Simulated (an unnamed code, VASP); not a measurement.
# Two plane-wave programs on GaP

```
CELL_PARAMETERS angstrom
0.02109 2.71934 2.69825
2.71934 0.02109 2.69825
2.74043 2.74043 0.00000
ATOMIC_POSITIONS crystal
Ga 0.00110 0.00110 0.99890
P 0.24890 0.24890 0.25110
```

Change from the starting cell: strained cell.

Alike in both runs: functional r2SCAN; k mesh 8 × 8 × 8; occupations gaussian, width 0.02 eV; no spin polarisation.

The unnamed code relaxed the structure, and its values are those at the end. VASP's run is a single point on that final structure, the one shown.

|  | VASP | unnamed code |
| --- | --- | --- |
| version | VASP 6.6.1 | unnamed code |
| potentials or method | VASP PAW PBE potentials, release 64 (Ga_d, P), cutoff 550 eV | scalar-relativistic, plane waves, PAW |
| valence electrons in the cell | 18 | 18 |

```tsv
	VASP	unnamed code	unnamed code less VASP
gap on the k mesh at the Fermi level (eV)	1.73	1.72	-0.005
least direct gap on the mesh (eV)	2.41	2.43	+0.022
pressure (GPa)	1.3	1.3	+0.05
```

VASP's potentials were made for PBE, not for r2SCAN. The unnamed code's warnings: stress scf threshold loose.

Cost of the runs:

|  | unnamed code | VASP |
| --- | --- | --- |
| wall time | 6.7 s | not given |
| run on | 4 threads | 1 core |
| processor | AMD EPYC 7R13 (Zen 3) | Intel Xeon Platinum 8559C (Emerald Rapids) |
| launch command | `dft run input.yaml --threads 4 --pin off --max-ram 8192MiB --backend cpu --events-out ev --progress --plain --runs-dir out` | `mpirun -np 1 vasp_std > vasp.out` |

Each run was timed once on a shared host, so it is rough. The unnamed code's time covers its whole relaxation, of 2 steps. The unnamed code was a development build. These times show the scale of the cost.
